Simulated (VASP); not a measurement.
# AlGaN2 (P-4m2) in VASP: single point with r2SCAN

Aim: the single point of AlGaN2 with r2SCAN.

All numbers are computed with VASP 6.6.1; they aren't measurements. Logs are shortened: lines on timing, memory, paths and dates and some standing lists are left out, and cuts for length are marked.

## Step 1: The cell of the first run

The structure is tetragonal, space group P-4m2 (No. 115). The conventional cell has a = 3.138 Å, b = 3.138 Å, c = 4.423 Å, α = 90.00°, β = 90.00°, γ = 90.00°. Al (site symmetry -4m2) has 4 N at 1.89 Å within 2.5 Å. Within 2.5 Å of N (site symmetry 2mm) lie 2 Al at 1.89 Å and 2 Ga at 1.95 Å. Ga (site symmetry -4m2) has 4 N at 1.95 Å within 2.6 Å.

## Step 2: Single point, r2SCAN

Contents of POSCAR:

```
AlGaN2
1.0
    3.1384692168      0.0000000000      0.0000000000
    0.0000000000      3.1384692168      0.0000000000
    0.0000000000      0.0000000000      4.4227207230
Al N Ga
1 2 1
Direct
    0.0000000000      0.0000000000      0.0000000000
    0.0000000000      0.5000000000      0.2390927587
    0.5000000000      0.0000000000      0.7609072413
    0.5000000000      0.5000000000      0.5000000000
```

Contents of INCAR.step1:

```
SYSTEM = AlGaN2
PREC = Accurate
ENCUT = 520
ISMEAR = 0
SIGMA = 0.01
LREAL = .FALSE.
LASPH = .TRUE.
NELM = 60
NBANDS = 21
GGA = PE
ALGO = Normal
EDIFF = 1E-4
LWAVE = .TRUE.
LCHARG = .FALSE.
```

Contents of INCAR.step2:

```
SYSTEM = AlGaN2
PREC = Accurate
ENCUT = 520
EDIFF = 1E-7
ISMEAR = 0
SIGMA = 0.01
LREAL = .FALSE.
LASPH = .TRUE.
NELM = 60
ALGO = Normal
ISIF = 2
LWAVE = .FALSE.
LCHARG = .FALSE.
METAGGA = R2SCAN
LMIXTAU = .TRUE.
NBANDS = 21
ISTART = 1
```

Contents of KPOINTS:

```
Automatic mesh
0
G
  4 4 4
  0 0 0
```

Potentials or basis: VASP PAW PBE potentials, release 64 (Al, N, Ga_d).

The run is started by

```bash
$ cat potpaw_PBE.64/Al/POTCAR potpaw_PBE.64/N/POTCAR potpaw_PBE.64/Ga_d/POTCAR > POTCAR
$ cp INCAR.step1 INCAR
$ mpirun -np 1 vasp_std > vasp.out
$ cp INCAR.step2 INCAR
$ mpirun -np 1 vasp_std > vasp.out
```

OUTCAR:

```text
SYSTEM = AlGaN2
   PREC = Accurate
   ENCUT = 520
   EDIFF = 1E-7
   ISMEAR = 0
   LREAL = .FALSE.
   LASPH = .TRUE.
   NELM = 60
   ISIF = 2
   METAGGA = R2SCAN
   ISTART = 1

 ion  position               nearest neighbor table
   1  0.000  0.000  0.000-   2 1.89   3 1.89   2 1.89   3 1.89   4 3.13   4 3.13   4 3.13   4 3.13
                             4 3.13   4 3.13   4 3.13   4 3.13
   2  0.000  0.500  0.239-   1 1.89   1 1.89   4 1.95   4 1.95
   3  0.500  0.000  0.761-   1 1.89   1 1.89   4 1.95   4 1.95
   4  0.500  0.500  0.500-   2 1.95   3 1.95   3 1.95   2 1.95   1 3.13   1 3.13   1 3.13   1 3.13
                             1 3.13   1 3.13   1 3.13   1 3.13

  LATTYP: Found a simple tetragonal cell.
 ALAT       =     3.1384692168
 C/A-ratio  =     1.4091967827

  Lattice vectors:

 A1 = (   3.1384692168,   0.0000000000,   0.0000000000)
 A2 = (   0.0000000000,   3.1384692168,   0.0000000000)
 A3 = (   0.0000000000,   0.0000000000,   4.4227207230)

Analysis of symmetry for initial positions (statically):
=====================================================================
 Subroutine PRICEL returns:
 Original cell was already a primitive cell.

 Routine SETGRP: Setting up the symmetry group for a
 simple tetragonal supercell.

 Subroutine GETGRP returns: Found  8 space group operations
 (whereof  8 operations were pure point group operations)
 out of a pool of 16 trial point group operations.

The static configuration has the point symmetry D_2d.

Analysis of symmetry for dynamics (positions and initial velocities):
=====================================================================
 Subroutine PRICEL returns:
 Original cell was already a primitive cell.

 Routine SETGRP: Setting up the symmetry group for a
 simple tetragonal supercell.

 Subroutine GETGRP returns: Found  8 space group operations
 (whereof  8 operations were pure point group operations)
 out of a pool of 16 trial point group operations.

The dynamic configuration has the point symmetry D_2d.

 Subroutine INISYM returns: Found  8 space group operations
 (whereof  8 operations are pure point group operations),
 and found     1 'primitive' translations

----------------------------------------------------------------------------------------

                                     Primitive cell

  volume of cell :      43.5638

  direct lattice vectors                    reciprocal lattice vectors
     3.138469217  0.000000000  0.000000000     0.318626671  0.000000000  0.000000000
     0.000000000  3.138469217  0.000000000     0.000000000  0.318626671  0.000000000
     0.000000000  0.000000000  4.422720723     0.000000000  0.000000000  0.226105165

  length of vectors
     3.138469217  3.138469217  4.422720723     0.318626671  0.318626671  0.226105165

  position of ions in fractional coordinates (direct lattice)
     0.000000000  0.000000000  0.000000000
     0.000000000  0.500000000  0.239092759
     0.500000000  0.000000000  0.760907241
     0.500000000  0.500000000  0.500000000

  ion indices of the primitive-cell ions
   primitive index   ion index
                 1           1
                 2           2
                 3           3
                 4           4

----------------------------------------------------------------------------------------

 KPOINTS: Automatic mesh

Automatic generation of k-mesh.
 Grid dimensions read from file:
 generate k-points for:    4    4    4

 Generating k-lattice:

  Cartesian coordinates                     Fractional coordinates (reciprocal lattice)
     0.079656668  0.000000000  0.000000000     0.250000000  0.000000000  0.000000000
     0.000000000  0.079656668  0.000000000     0.000000000  0.250000000  0.000000000
     0.000000000  0.000000000  0.056526291     0.000000000  0.000000000  0.250000000

  Length of vectors
     0.079656668  0.079656668  0.056526291

  Shift w.r.t. Gamma in fractional coordinates (k-lattice)
     0.000000000  0.000000000  0.000000000

 Subroutine IBZKPT returns following result:
 ===========================================

 Found     18 irreducible k-points:

 Following reciprocal coordinates:
            Coordinates               Weight
  0.000000  0.000000  0.000000      1.000000
  0.250000  0.000000  0.000000      4.000000
  0.500000  0.000000  0.000000      2.000000
  0.250000  0.250000  0.000000      4.000000
  0.500000  0.250000  0.000000      4.000000
  0.500000  0.500000  0.000000      1.000000
[... 10 lines left out ...]
  0.500000  0.250000  0.500000      4.000000
  0.500000  0.500000  0.500000      1.000000
   k-points           NKPTS =     18   k-points in BZ     NKDIM =     18   number of bands    NBANDS=     21
   number of dos      NEDOS =    301   number of ions     NIONS =      4
   total plane-waves  NPLWV =  20736
   dimension x,y,z NGX =    24 NGY =   24 NGZ =   36
   dimension x,y,z NGXF=    48 NGYF=   48 NGZF=   72
   ions per type =               1   2   1
   NGX,Y,Z   is equivalent  to a cutoff of  12.71, 12.71, 13.53 a.u.
   NGXF,Y,Z  is equivalent  to a cutoff of  25.43, 25.43, 27.06 a.u.
 SYSTEM =  AlGaN2
   PREC   = accura    normal or accurate (medium, high low for compatibility)
   ISTART =      1    job   : 0-new  1-cont  2-samecut
   ICHARG =      0    charge: 1-file 2-atom 10-const
   ISPIN  =      1    spin polarized calculation?
   LNONCOLLINEAR =      F non collinear calculations
   LSORBIT =      F    spin-orbit coupling
   LASPH  =      T    aspherical Exc in radial PAW
   ENCUT  =  520.0 eV  38.22 Ry    6.18 a.u.   5.84  5.84  8.22*2*pi/ulx,y,z
   NELM   =     60;   NELMIN=  2; NELMDL=  0     # of ELM steps
   EDIFF  = 0.1E-06   stopping-criterion for ELM
   LREAL  =      F    real-space projection
   EDIFFG = 0.1E-05   stopping-criterion for IOM
   NSW    =      0    number of steps for IOM
   IBRION =     -1    ionic relax: 0-MD 1-quasi-New 2-CG
   NFREE  =      0    steps in history (QN), initial steepest desc. (CG)
   ISIF   =      2    stress and relaxation
   ISYM   =      2    0-nonsym 1-usesym 2-fastsym
   POTIM  = 0.5000    time-step for ionic-motion
   TEBEG  =    0.0;   TEEND  =   0.0 temperature during run
   PSTRESS=    0.0 pullay stress
   NELECT =      26.0000    total number of electrons
   NUPDOWN=      -1.0000    fix difference up-down
   EMIN   =  10.00;   EMAX   =-10.00  energy-range for DOS
   EFERMI =   0.00;   METHOD = LEGACY
   ISMEAR =     0;   SIGMA  =   0.01  broadening in eV -4-tet -1-fermi 0-gaus
   EFERMI_NEDOS =   21; number of points for ismear=-14 and -15
   IALGO  =     38    algorithm
   IMIX   =      4    mixing-type and parameters
     AMIX     =   0.40;   BMIX     =  1.00
     AMIX_MAG =   1.60;   BMIX_MAG =  1.00
  volume/ion in A,a.u.               =      10.89        73.50
  Fermi-wavevector in a.u.,A,eV,Ry     =   1.378344  2.604692 25.848775  1.899831
  Thomas-Fermi vector in A             =   2.503414
   LORBIT       =      0    0 simple, 1 ext, 2 COOP (PROOUT), +10 PAW based schemes
   METAGGA = R2SCAN    functional components
   LHFCALC =     F    Hartree Fock is set to
   AEXX    =    0.0000 exact exchange contribution
   IVDW    =     0    specifies the selected vdW correction
   LEPSILON=     F    determine dielectric tensor
   LRPA    =     F    only Hartree local field effects (RPA)
 non-spin polarized calculation
 Gauss-broadening in eV      SIGMA  =   0.01
  energy-cutoff  :      520.00
  volume of cell :       43.56
 maximum number of plane-waves:      1208
 NGX is ok and might be reduce to    24
   NGX = 11   NGY = 11   NGZ = 17

 number of electron      25.9999981 magnetization

 Free energy of the ion-electron system (eV)
  ---------------------------------------------------
  ext. energy  EPLUGINS =         0.00000000
  ---------------------------------------------------
  free energy    TOTEN  =       -41.04588331 eV

  energy without entropy =      -41.04588331  energy(sigma->0) =      -41.04588331

 E-fermi :   5.4661     XC(G=0): -12.0741

 val. band max:        5.4108092430   @ k =   0.0000   0.0000   0.0000
 cond. band min:       8.7838397551   @ k =   0.0000   0.0000   0.0000
 fundamental gap:      3.3730305122
 Fermi energy:         5.4661093768

 k-point     1 :       0.0000    0.0000    0.0000
  band No.  band energies     occupation
      1     -10.8911      2.00000
      2      -9.2969      2.00000
      3      -7.9272      2.00000
      4      -7.9272      2.00000
      5      -7.8561      2.00000
      6      -7.6974      2.00000
[... 13 lines left out ...]
     20      19.2107      0.00000
     21      21.4674      0.00000

 k-point     2 :       0.2500    0.0000    0.0000
  band No.  band energies     occupation
      1     -10.3985      2.00000
      2      -9.3193      2.00000
      3      -7.9177      2.00000
      4      -7.9156      2.00000
      5      -7.7610      2.00000
      6      -7.7362      2.00000
[... 13 lines left out ...]
     20      18.4240      0.00000
     21      19.8222      0.00000

 k-point     3 :       0.5000    0.0000    0.0000
  band No.  band energies     occupation
      1      -9.6496      2.00000
      2      -9.5200      2.00000
      3      -7.9079      2.00000
      4      -7.8449      2.00000
      5      -7.7747      2.00000
      6      -7.3177      2.00000
[... 13 lines left out ...]
     20      18.1864      0.00000
     21      18.2686      0.00000
[... 313 lines left out ...]
 k-point    17 :       0.5000    0.2500    0.5000
  band No.  band energies     occupation
      1      -9.4983      2.00000
      2      -9.3519      2.00000
      3      -7.8721      2.00000
      4      -7.8413      2.00000
      5      -7.7407      2.00000
      6      -6.9765      2.00000
[... 13 lines left out ...]
     20      18.1816      0.00000
     21      18.7349      0.00000

 k-point    18 :       0.5000    0.5000    0.5000
  band No.  band energies     occupation
      1      -9.3122      2.00000
      2      -9.3122      2.00000
      3      -7.9036      2.00000
      4      -7.7569      2.00000
      5      -7.7182      2.00000
      6      -6.5463      2.00000
[... 13 lines left out ...]
     20      17.8789      0.00000
     21      18.1813      0.00000

------------------------ aborting loop because EDIFF is reached ----------------------------------------

  FORCE on cell =-STRESS in cart. coord.  units (eV):
  Direction    XX          YY          ZZ          XY          YZ          ZX
  --------------------------------------------------------------------------------------
  -------------------------------------------------------------------------------------
  Total        0.1244353      0.1244353      0.0088722      0.0000000      0.0000000     -0.0000000
  in kB        4.5764530      4.5764530      0.3263006      0.0000000      0.0000000     -0.0000000
  external PRESSURE =       3.1597355 kB  Pullay stress =       0.0000000 kB

 VOLUME and BASIS-vectors are now :
 -----------------------------------------------------------------------------
  energy-cutoff  :      520.00
  volume of cell :       43.56
      direct lattice vectors                 reciprocal lattice vectors
     3.138469217  0.000000000  0.000000000     0.318626671  0.000000000  0.000000000
     0.000000000  3.138469217  0.000000000     0.000000000  0.318626671  0.000000000
     0.000000000  0.000000000  4.422720723     0.000000000  0.000000000  0.226105165

 POSITION                                       TOTAL-FORCE (eV/Angst)
 -----------------------------------------------------------------------------------
      0.00000      0.00000      0.00000         0.000000     -0.000000      0.000000
      0.00000      1.56923      1.05744         0.000000     -0.000000     -0.107423
      1.56923      0.00000      3.36528         0.000000     -0.000000      0.107423
      1.56923      1.56923      2.21136         0.000000      0.000000      0.000000
 -----------------------------------------------------------------------------------
    total drift:                                0.000000      0.000000     -0.000000

  FREE ENERGIE OF THE ION-ELECTRON SYSTEM (eV)
  ---------------------------------------------------
  free  energy   TOTEN  =       -41.0458833060 eV

  energy  without entropy=      -41.0458833060  energy(sigma->0) =      -41.04588331
```

Wall time 27 s (1 thread of Intel Xeon 6975P-C (Granite Rapids), shared host); peak memory 0.17 GiB.

Results:

- Free energy: -41.0459 eV
- Pressure: 0.3 GPa
- Largest force: 0.107 eV/Å
- Band gap on the k mesh: 3.37 eV, direct

Forces on the atoms (eV/Å):
```
Al   0.000  0.000  0.000
N    0.000  0.000 -0.107
N    0.000  0.000  0.107
Ga   0.000  0.000  0.000
```

Stress tensor (GPa, compression positive):
```
0.46 0.00 0.00
0.00 0.46 0.00
0.00 0.00 0.03
```

Levels at points of the mesh, in eV from the valence-band top:
```tsv
k point	band 9	band 10	band 11	band 12	band 13	band 14	band 15	band 16	band 17	band 18
(0.00, 0.00, 0.00)	-2.40	-2.40	-0.22	0.00	0.00	3.37	4.08	8.37	12.08	12.08
(0.50, 0.00, 0.00)	-4.54	-2.99	-2.91	-1.05	-0.67	7.79	7.83	8.73	9.17	11.10
(0.50, 0.50, 0.00)	-5.03	-2.36	-2.32	-2.32	-2.31	3.83	3.83	7.00	9.55	13.59
(0.00, 0.00, 0.50)	-2.57	-1.63	-1.63	-0.99	-0.99	5.83	5.98	8.70	10.09	11.99
(0.50, 0.00, 0.50)	-6.28	-1.03	-0.91	-0.61	-0.55	5.82	7.30	10.02	10.29	10.92
(0.50, 0.50, 0.50)	-4.42	-4.03	-3.35	-3.25	-3.25	6.78	6.78	9.63	11.72	11.87
```

Caveat: the k points lie up to 0.50 Å⁻¹ apart; the PAW data sets were made with another functional, which shifts forces and pressure a little.
